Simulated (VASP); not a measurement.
Wanted: the native input for a VASP 6.6.1 run.

```
Task                   : single point
Functional             : PBE
Potentials or basis    : VASP PAW PBE potentials, release 64 (Bi_d, N)
Cutoff                 : 600 eV
k mesh                 : 3 × 3 × 3
Occupations            : gaussian, width 0.15 eV
Spin                   : no spin polarisation
Dipole correction      : no
Further INCAR settings : ALGO = Normal; EDIFF = 1e-06; NBANDS = 28
```

The structure of BiN lies in POSCAR:

```
BiN
1.0
    0.0000000000      3.3568749555      3.3568749555
    3.3568749555      0.0000000000      3.3568749555
    3.3568749555      3.3568749555      0.0000000000
Bi N
2 2
Direct
    0.7500000000      0.7500000000      0.7500000000
    0.5000000000      0.5000000000      0.5000000000
    0.2500000000      0.2500000000      0.2500000000
    0.0000000000      0.0000000000      0.0000000000
```

The cell was built from a structure type or drawn by symmetry, and may not be a known phase.

The input as run:

INCAR

```
SYSTEM = BiN
PREC = Accurate
ENCUT = 600
EDIFF = 1E-6
ISMEAR = 0
SIGMA = 0.15
LREAL = .False.
LASPH = .True.
NELM = 120
ALGO = Normal
ISIF = 2
LWAVE = .False.
LCHARG = .False.
GGA = PE
NBANDS = 28
GGA_COMPAT = .False.
```

KPOINTS

```
regular mesh
0
Gamma
  3 3 3
  0 0 0
```

Potentials or basis: VASP PAW PBE potentials, release 64 (Bi_d, N).

Command:

```console
$ cat potpaw_PBE.64/Bi_d/POTCAR potpaw_PBE.64/N/POTCAR > POTCAR
$ mpirun -np 1 vasp_std > vasp.out
```

It gave:

The pressure is -0.3 GPa and the band gap on the k mesh is zero (bands 20 and 21 overlap by 1.38 eV).

Caveat: the k points lie up to 0.54 Å⁻¹ apart, too coarse for converged energies and pressures of a metal; spin-orbit coupling is left out, which moves the levels of the heavy elements.

Run time: 28 s on 1 thread of Intel(R) Xeon(R) Platinum 8375C CPU @ 2.90GHz (Ice Lake), on a shared host, peak memory 0.23 GiB.
